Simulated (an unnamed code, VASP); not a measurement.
Two plane-wave programs on Ge

```xyz
2
Lattice="0.0000 2.7712 2.7712 2.7712 0.0000 2.7712 2.7712 2.7712 0.0000" Properties=species:S:1:pos:R:3 pbc="T T T"
Ge    4.1567    4.1567    4.1567
Ge    2.7712    2.7712    2.7712
```

Alike in both runs: task single point; functional HSE06; k mesh 4 × 4 × 4; occupations fermi-dirac, width 0.05 eV; no spin polarisation.

|  | VASP | unnamed code |
| --- | --- | --- |
| version | VASP 6.6.1 | unnamed code |
| potentials or method | VASP PAW PBE potentials, release 64 (Ge_d) | unnamed-code PAW |
| plane-wave cutoff (eV) | 520 | 420 |
| valence electrons in the cell | 28 | 28 |

|  | VASP | unnamed code | unnamed code less VASP |
| --- | --- | --- | --- |
| gap on the k mesh at the Fermi level (eV) | 1.11 | 1.10 | -0.011 |
| least direct gap on the mesh (eV) | 1.62 | 1.60 | -0.021 |
| pressure (GPa) | 6.8 | 6.9 | +0.08 |

With one functional, cell and mesh, what is left measures potentials, basis and numerics.

The k mesh is coarse, so the values compare programs but aren't converged.

How long it took:

- unnamed code: 10 s of wall time on 2 threads of an Intel Xeon Platinum 8375C (Ice Lake), started by `dft run input.yaml --threads 2 --pin off --max-ram 5632MiB --backend cpu --events-out ev --progress --plain --runs-dir out`.

Each time is that of a single run on a shared host, so it is rough. A time includes anything else that the run computed. The unnamed code was a development build. These times show the scale of the cost.
